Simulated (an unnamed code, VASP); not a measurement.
**One calculation of Ag, two programs**

File INCAR:

```
SYSTEM = Ag
PREC     = Accurate       ! precision mode
ENCUT    = 520            ! plane-wave cutoff, eV
EDIFF    = 1E-8           ! SCF threshold, eV
ISMEAR   = -1             ! smearing method
SIGMA    = 0.08           ! smearing width, eV
LREAL    = .FALSE.        ! projectors in reciprocal space
LASPH    = .TRUE.         ! aspherical terms in the spheres
NELM     = 60             ! most SCF steps
ALGO     = Normal         ! electronic algorithm
ISIF     = 2              ! what is computed and relaxed
LWAVE    = .FALSE.        ! write WAVECAR
LCHARG   = .FALSE.        ! write CHGCAR
LEFG     = .TRUE.       
NBANDS   = 30             ! bands
```

Contents of KPOINTS:

```
regular mesh
0
G
  14 14 4
  0 0 0
```

Contents of POSCAR:

```
Ag
1.0
    2.8471914389      0.0000000000      0.0000000000
   -1.4235957195      2.4657401156      0.0000000000
    0.0000000000      0.0000000000      9.8648482973
Ag
4
Direct
    0.3333333333      0.6666666667      0.2500000000
    0.6666666667      0.3333333333      0.7500000000
    0.0000000000      0.0000000000      0.0000000000
    0.0000000000      0.0000000000      0.5000000000
```

Input for the unnamed code:

```yaml
crystal:
  lattice:
    - [2.8471914389, 0.0, 0.0]
    - [-1.4235957195, 2.4657401156, 0.0]
    - [0.0, 0.0, 9.8648482973]
  atoms:
    - { symbol: Ag, position: [0.3333333333, 0.6666666667, 0.25] }
    - { symbol: Ag, position: [0.6666666667, 0.3333333333, 0.75] }
    - { symbol: Ag, position: [0.0, 0.0, 0.0] }
    - { symbol: Ag, position: [0.0, 0.0, 0.5] }
kpoints:
  mp_grid: { grid: [14, 14, 4] }
scf:
  occupations: { method: fermi_dirac, width: 0.08 }
hamiltonian:
  xc: lda
  pseudopotentials: { kind: all_electron, datasets: crystal }
output:
  forces: true
  stress: true
  eigenvalues: true
  efg: { contact_densities: true }
```

Change from the starting cell: volume scaled by 0.96, crystal datasets.

Alike in both runs: task electric field gradients; functional LDA; k mesh 14 × 14 × 4; occupations fermi-dirac, width 0.08 eV; no spin polarisation.

```csv
,VASP,unnamed code
version,VASP 6.6.1,unnamed code
potentials or method,"VASP PAW LDA potentials, release 64 (Ag), cutoff 520 eV","all-electron PAW with datasets made for the crystal, scalar-relativistic"
```

VASP gave:

| Item | Value |
| --- | --- |
| pressure (GPa) | -7.9 |
| traceless stress, the component that is largest in VASP (GPa) | -3.20 |
| size of Vzz on the site where it differs most (V/Å²) | 11.6 |

Q: What did the unnamed code give for the same quantities?

A: Pressure (GPa): -8.1; traceless stress, the component that is largest in VASP (GPa): -3.17; size of Vzz on the site where it differs most (V/Å²): 5.1.

LDA's correlation is that of Perdew and Zunger in VASP and of Perdew and Wang (1992) in the unnamed code. The unnamed code ran all-electron here, and VASP with PAW potentials.

Time and hardware:

- unnamed code: 20 s of wall time on 1 thread of an Arm Neoverse V2, started by `dft run input.yaml --threads 1 --pin off --max-ram 6144MiB --backend cpu --events-out ev --progress --plain --runs-dir out`.

Each run was timed once on a host shared with other jobs, which can slow it. A run may also have computed things that aren't shown. The unnamed code was a development build.
